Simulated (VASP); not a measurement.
Wanted: the native input for a VASP 6.6.1 run.

```yaml
Task: relaxation of cell and atoms
Functional: PBE
Potentials_or_basis: VASP PAW PBE potentials, release 64 (Cd)
Cutoff: 500 eV
k_mesh: 20 × 20 × 10
Occupations: gaussian, width 0.1 eV
Spin: no spin polarisation
Dipole_correction: no
Further_INCAR_settings: ALGO = Normal; EDIFF = 1e-07; IBRION = 2; EDIFFG = -0.01; NSW = 100; ISIF = 3
```

The structure of Cd lies in POSCAR:

```
Cd
1.0
    1.5631955103     -2.6291197951      0.0000000000
    1.5631955103      2.6291197951      0.0000000000
    0.0000000000      0.0000000000      5.5136841429
Cd
2
Direct
    0.6608446101      0.3391553899      0.2500000000
    0.3391553899      0.6608446101      0.7500000000
```

One way to write it, as run:

INCAR

```
SYSTEM = Cd
PREC = Accurate
ENCUT = 500
EDIFF = 1E-7
ISMEAR = 0
SIGMA = 0.1
LREAL = .FALSE.
LASPH = .TRUE.
NELM = 120
ALGO = Normal
ISIF = 3
LWAVE = .FALSE.
LCHARG = .FALSE.
GGA = PE
IBRION = 2
NSW = 100
EDIFFG = -0.01
GGA_COMPAT = .FALSE.
NELMIN = 4
```

KPOINTS

```
Automatic mesh
0
G
  20 20 10
  0 0 0
```

Potentials or basis: VASP PAW PBE potentials, release 64 (Cd).

The run is started by

```sh
$ cat potpaw_PBE.64/Cd/POTCAR > POTCAR
$ mpirun -np 1 vasp_std > vasp.out
```

It gave:

```json
{
  "Relaxed volume": "23.10 Å³/atom",
  "Relaxed cell": "a = 3.012 Å, b = 3.012 Å, c = 5.869 Å, α = 90.00°, β = 90.00°, γ = 119.83°",
  "Space group after relaxing (to 0.1 Å)": "P6_3/mmc (No. 194)",
  "Energy gained by relaxing": "3.4 meV/atom",
  "Ionic steps": "14",
  "Pressure after relaxing": "0.0 GPa",
  "Largest force after relaxing": "0.007 eV/Å",
  "Band gap on the k mesh": "zero (bands 12 and 13 overlap by 4.18 eV)"
}
```

Wall time 59 min on 1 thread of Oxide Virtual Turin-like Processor, with other jobs on the host, peak memory 0.47 GiB.
